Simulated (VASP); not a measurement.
# NaB (Fm-3m) in VASP: further runs, part 2 of 2

VASP 6.6.1. Earlier steps stand in the parts before.

### Step 3. Vibrations by perturbation theory, PBEsol

This run uses another cell than the first one, of 19.33 Å³/atom.

Contents of INCAR:

```
ALGO = Normal ; EDIFF = 1E-8
ENCUT = 500 ; GGA = PS
GGA_COMPAT = F ; IBRION = 8
ISIF = 2 ; ISMEAR = -1
LASPH = T ; LCHARG = F
LREAL = F ; LWAVE = F
NBANDS = 12 ; NELM = 120
NSW = 1 ; PREC = Accurate
SIGMA = 0.1
```

Contents of KPOINTS:

```
k-points
0
Gamma
  7 7 7
```

Contents of POSCAR:

```
NaB
1.0
    0.0000000000      2.6838700000      2.6838700000
    2.6838700000      0.0000000000      2.6838700000
    2.6838700000      2.6838700000      0.0000000000
Na B
1 1
Direct
    0.0000000000      0.0000000000      0.0000000000
    0.5000000000      0.5000000000      0.5000000000
```

Potentials or basis: VASP PAW PBE potentials, release 64 (Na_pv, B).

Command:

```
> cat potpaw_PBE.64/Na_pv/POTCAR potpaw_PBE.64/B/POTCAR > POTCAR
> mpirun -np 1 vasp_std > vasp.out
```

OUTCAR:

```text
EDIFF = 1E-8
   ENCUT = 500
   GGA = PS
   IBRION = 8
   ISIF = 2
   ISMEAR = -1
   LASPH = T
   LREAL = F
   NELM = 120
   NSW = 1
   PREC = Accurate

 ion  position               nearest neighbor table
   1  0.000  0.000  0.000-
   2  0.500  0.500  0.500-

  LATTYP: Found a face centered cubic cell.
 ALAT       =     5.3677400000

  Lattice vectors:

 A1 = (   0.0000000000,   2.6838700000,   2.6838700000)
 A2 = (   2.6838700000,   0.0000000000,   2.6838700000)
 A3 = (   2.6838700000,   2.6838700000,   0.0000000000)

Analysis of symmetry for initial positions (statically):
=====================================================================
 Subroutine PRICEL returns:
 Original cell was already a primitive cell.

 Routine SETGRP: Setting up the symmetry group for a
 face centered cubic supercell.

 Subroutine GETGRP returns: Found 48 space group operations
 (whereof 48 operations were pure point group operations)
 out of a pool of 48 trial point group operations.

The static configuration has the point symmetry O_h .

Analysis of symmetry for dynamics (positions and initial velocities):
=====================================================================
 Subroutine PRICEL returns:
 Original cell was already a primitive cell.

 Routine SETGRP: Setting up the symmetry group for a
 face centered cubic supercell.

 Subroutine GETGRP returns: Found 48 space group operations
 (whereof 48 operations were pure point group operations)
 out of a pool of 48 trial point group operations.

The dynamic configuration has the point symmetry O_h .

[... 475 lines left out ...]
    total drift:                               -0.000000      0.000000      0.000000

  FREE ENERGIE OF THE ION-ELECTRON SYSTEM (eV)
  ---------------------------------------------------
  free  energy   TOTEN  =        -4.5985747069 eV

  energy  without entropy=       -4.5690023654  energy(sigma->0) =       -4.58378854

[... ionic steps 2 to 3 ...]

--------------------------------------- Ionic step        4  -------------------------------------------

------------------------ aborting loop because EDIFF is reached ----------------------------------------

[... ionic steps 5 to 6 ...]

--------------------------------------- Ionic step        7  -------------------------------------------

 Free energy of the ion-electron system (eV)
  ---------------------------------------------------
  ---------------------------------------------------
  free energy    TOTEN  =        -0.02882693 eV

  energy without entropy =       -0.02882693

------------------------ aborting loop because EDIFF is reached ----------------------------------------

 INTERNAL STRAIN TENSOR  FOR ION    2  DIRECTION 1   (eV/Angst):
 -----------------------------------------------------------------------------
    -0.00517 -0.00000  0.00000
    -0.00000  0.00021 -0.00000
     0.00000 -0.00000  0.00021

 INTERNAL STRAIN TENSOR FOR ION    2 for displacements in x,y,z  (eV/Angst):
          X           Y           Z          XY          YZ          ZX
  --------------------------------------------------------------------------------
  x     0.00000     0.00000     0.00000     0.00000     0.00000     0.00000
  y     0.00000     0.00000     0.00000     0.00000     0.00000     0.00000
  z     0.00000     0.00000     0.00000     0.00000     0.00000     0.00000

 SECOND DERIVATIVES (NOT SYMMETRIZED)
 ------------------------------------
               1X          1Y          1Z          2X          2Y          2Z
  1X    -2.343978    0.000000    0.000000    2.343978    0.000000    0.000000
  1Y     0.000000   -2.343978    0.000000    0.000000    2.343978    0.000000
  1Z     0.000000    0.000000   -2.343978    0.000000    0.000000    2.343978
  2X     2.325077    0.000000    0.000000   -2.325077    0.000000    0.000000
  2Y     0.000000    2.325077    0.000000    0.000000   -2.325077    0.000000
  2Z     0.000000    0.000000    2.325077    0.000000    0.000000   -2.325077

 Eigenvectors and eigenvalues of the dynamical matrix
 ----------------------------------------------------

   1 f  =    8.802305 THz    55.306512 2PiTHz  293.613281 cm-1    36.403391 meV
             X         Y         Z           dx          dy          dz
      0.000000  0.000000  0.000000     0.000000    0.567105    0.000000
      2.683870  2.683870  2.683870     0.000000   -0.823646    0.000000
[... 21 lines left out ...]
   6 f/i=    0.016644 THz     0.104579 2PiTHz    0.555195 cm-1     0.068835 meV
             X         Y         Z           dx          dy          dz
      0.000000  0.000000  0.000000     0.000000    0.000000    0.823646
      2.683870  2.683870  2.683870     0.000000    0.000000    0.567105

--------------------------------------------------------------------------------------------------------

 ELASTIC MODULI CONTR FROM IONIC RELAXATION (kBar)
 Direction    XX          YY          ZZ          XY          YZ          ZX
 --------------------------------------------------------------------------------
 XX           0.0000      0.0000      0.0000      0.0000      0.0000      0.0000
 YY           0.0000      0.0000      0.0000      0.0000      0.0000      0.0000
 ZZ           0.0000      0.0000      0.0000      0.0000      0.0000      0.0000
 XY           0.0000      0.0000      0.0000      0.0000      0.0000      0.0000
 YZ           0.0000      0.0000      0.0000      0.0000      0.0000      0.0000
 ZX           0.0000      0.0000      0.0000      0.0000      0.0000      0.0000
 --------------------------------------------------------------------------------
```

OSZICAR:

```text
N       E                     dE             d eps       ncg     rms          rms(c)
DAV:   1     0.482463093134E+02    0.48246E+02   -0.49823E+03   480   0.749E+02
DAV:   2    -0.237587991052E+01   -0.50622E+02   -0.48789E+02   512   0.204E+02
DAV:   3    -0.458746211111E+01   -0.22116E+01   -0.21858E+01   604   0.408E+01
DAV:   4    -0.461026893892E+01   -0.22807E-01   -0.22800E-01   520   0.427E+00
[... 35 lines left out ...]
RMM:   5    -0.288287359013E-01   -0.57140E-05   -0.38484E-07  1790   0.473E-03    0.282E-04
RMM:   6    -0.288265157132E-01    0.22202E-05   -0.15691E-08  1803   0.717E-04    0.985E-05
RMM:   7    -0.288269274852E-01   -0.41177E-06   -0.92794E-10  1817   0.206E-04    0.201E-05
RMM:   8    -0.288269327333E-01   -0.52481E-08   -0.11160E-11  1837   0.477E-05    0.599E-06
 Linear response finished
```

stdout:

```text
POSCAR found type information on POSCAR NaB
 POSCAR found :  2 types and       2 ions
 scaLAPACK will be used
 -----------------------------------------------------------------------------
|                                                                             |
|                                                                             |
|     You enforced a specific xc type in the INCAR file but a different       |
|     I HOPE YOU KNOW WHAT YOU ARE DOING!                                     |
|                                                                             |
 -----------------------------------------------------------------------------

 LDA part: xc-table for (Slater+PW92), standard interpolation
 POSCAR, INCAR and KPOINTS ok, starting setup
 FFT: planning ... GRIDC
 FFT: planning ... GRID_SOFT
 FFT: planning ... GRID
 WAVECAR not read
 entering main loop
 Linear response reoptimize wavefunctions to high precision
 Linear response DOF=           2
 Linear response progress:
 first order change of Fermi-energy   0.22282E-04
 force on displaced ion       1 direction 1 :  -2.344   0.000   0.000
 Linear response progress:
 first order change of Fermi-energy  -0.45770E-03
 force on displaced ion       2 direction 1 :  -2.325   0.000   0.000
 Linear response finished
```

Run time: 55 s. Hardware: 1 thread of Intel Xeon (Emerald Rapids), shared host; peak memory 0.19 GiB.

Results:

* Highest phonon frequency at Γ: 294 cm⁻¹

Phonon frequencies in cm⁻¹ (negative: imaginary):
| q point | frequencies |
| --- | --- |
| (0.000, 0.000, 0.000) | -1 -1 -1 294 294 294 |

Caveat: the PAW data sets were made with another functional, which shifts forces and pressure a little.

### Step 4. Vibrations by perturbation theory, PBEsol

This run uses another cell than the first one, of 19.72 Å³/atom.

Contents of INCAR:

```
PREC = Accurate
ENCUT = 500
EDIFF = 1E-8
ISMEAR = -1
SIGMA = 0.1
LREAL = False
LASPH = True
NELM = 120
ALGO = Normal
ISIF = 2
LWAVE = False
LCHARG = True
GGA = PS
IBRION = 8
NSW = 1
GGA_COMPAT = False
```

Contents of KPOINTS:

```
regular mesh
0
Gamma
  7 7 7
```

Contents of POSCAR:

```
NaB
1.0
    0.0000000000      2.7016444915      2.7016444915
    2.7016444915      0.0000000000      2.7016444915
    2.7016444915      2.7016444915      0.0000000000
Na B
1 1
Direct
    0.0000000000      0.0000000000      0.0000000000
    0.5000000000      0.5000000000      0.5000000000
```

Potentials or basis: VASP PAW PBE potentials, release 64 (Na_pv, B).

Command:

```
> cat potpaw_PBE.64/Na_pv/POTCAR potpaw_PBE.64/B/POTCAR > POTCAR
> mpirun -np 1 vasp_std > vasp.out
```

OUTCAR:

```text
PREC = Accurate
   ENCUT = 500
   EDIFF = 1E-8
   ISMEAR = -1
   LREAL = False
   LASPH = True
   NELM = 120
   ISIF = 2
   GGA = PS
   IBRION = 8
   NSW = 1

 ion  position               nearest neighbor table
   1  0.000  0.000  0.000-
   2  0.500  0.500  0.500-

  LATTYP: Found a face centered cubic cell.
 ALAT       =     5.4032889830

  Lattice vectors:

 A1 = (   0.0000000000,   2.7016444915,   2.7016444915)
 A2 = (   2.7016444915,   0.0000000000,   2.7016444915)
 A3 = (   2.7016444915,   2.7016444915,   0.0000000000)

Analysis of symmetry for initial positions (statically):
=====================================================================
 Subroutine PRICEL returns:
 Original cell was already a primitive cell.

 Routine SETGRP: Setting up the symmetry group for a
 face centered cubic supercell.

 Subroutine GETGRP returns: Found 48 space group operations
[... 460 lines left out ...]

 INTERNAL STRAIN TENSOR  FOR ION    2  DIRECTION 1   (eV/Angst):
 -----------------------------------------------------------------------------
    -0.00539 -0.00000 -0.00000
    -0.00000  0.00037  0.00000
    -0.00000  0.00000  0.00037

 INTERNAL STRAIN TENSOR FOR ION    2 for displacements in x,y,z  (eV/Angst):
          X           Y           Z          XY          YZ          ZX
  --------------------------------------------------------------------------------
  x     0.00000     0.00000     0.00000     0.00000     0.00000     0.00000
  y     0.00000     0.00000     0.00000     0.00000     0.00000     0.00000
  z     0.00000     0.00000     0.00000     0.00000     0.00000     0.00000

 SECOND DERIVATIVES (NOT SYMMETRIZED)
 ------------------------------------
               1X          1Y          1Z          2X          2Y          2Z
  1X    -2.158315    0.000000    0.000000    2.158315    0.000000    0.000000
  1Y     0.000000   -2.158315    0.000000    0.000000    2.158315    0.000000
  1Z     0.000000    0.000000   -2.158315    0.000000    0.000000    2.158315
  2X     2.200069    0.000000    0.000000   -2.200069    0.000000    0.000000
  2Y     0.000000    2.200069    0.000000    0.000000   -2.200069    0.000000
  2Z     0.000000    0.000000    2.200069    0.000000    0.000000   -2.200069

 Eigenvectors and eigenvalues of the dynamical matrix
 ----------------------------------------------------

   1 f  =    8.525374 THz    53.566504 2PiTHz  284.375861 cm-1    35.258097 meV
             X         Y         Z           dx          dy          dz
      0.000000  0.000000  0.000000     0.561868    0.000000    0.000000
      2.701644  2.701644  2.701644    -0.827227    0.000000    0.000000
[... 21 lines left out ...]
   6 f/i=    0.037963 THz     0.238529 2PiTHz    1.266311 cm-1     0.157002 meV
             X         Y         Z           dx          dy          dz
      0.000000  0.000000  0.000000     0.000000    0.000000    0.827227
      2.701644  2.701644  2.701644     0.000000    0.000000    0.561868

--------------------------------------------------------------------------------------------------------

 ELASTIC MODULI CONTR FROM IONIC RELAXATION (kBar)
 Direction    XX          YY          ZZ          XY          YZ          ZX
 --------------------------------------------------------------------------------
 XX           0.0000      0.0000      0.0000      0.0000      0.0000      0.0000
 YY           0.0000      0.0000      0.0000      0.0000      0.0000      0.0000
 ZZ           0.0000      0.0000      0.0000      0.0000      0.0000      0.0000
 XY           0.0000      0.0000      0.0000      0.0000      0.0000      0.0000
 YZ           0.0000      0.0000      0.0000      0.0000      0.0000      0.0000
 ZX           0.0000      0.0000      0.0000      0.0000      0.0000      0.0000
 --------------------------------------------------------------------------------
```

OSZICAR:

```text
N       E                     dE             d eps       ncg     rms          rms(c)
DAV:   1     0.322826161816E+02    0.32283E+02   -0.53080E+03   360   0.101E+03
DAV:   2    -0.338978797045E+01   -0.35672E+02   -0.35123E+02   418   0.177E+02
DAV:   3    -0.458813373168E+01   -0.11983E+01   -0.11727E+01   436   0.384E+01
[... 37 lines left out ...]
RMM:   5    -0.288037906392E-01   -0.29191E-05   -0.59502E-07  1346   0.673E-03    0.293E-04
RMM:   6    -0.288024561708E-01    0.13345E-05   -0.29448E-08  1340   0.124E-03    0.103E-04
RMM:   7    -0.288028740987E-01   -0.41793E-06   -0.15630E-09  1334   0.339E-04    0.118E-05
RMM:   8    -0.288029726513E-01   -0.98553E-07   -0.17179E-10  1401   0.732E-05    0.756E-06
RMM:   9    -0.288029796195E-01   -0.69682E-08   -0.21289E-10  1388   0.297E-05    0.473E-06
 Linear response finished
```

It took 36 s on 1 thread of Intel Xeon 8481C, shared host; peak memory 0.18 GiB.

What came out:

| Quantity | Value |
| --- | --- |
| Highest phonon frequency at Γ | 284 cm⁻¹ |

Phonon frequencies in cm⁻¹ (negative: imaginary):
```
              q point           frequencies
(0.000, 0.000, 0.000)  -1 -1 -1 284 284 284
```

Caveat: the cell stands under pressure or tension, which shifts response properties; the PAW data sets were made with another functional, which shifts forces and pressure a little.
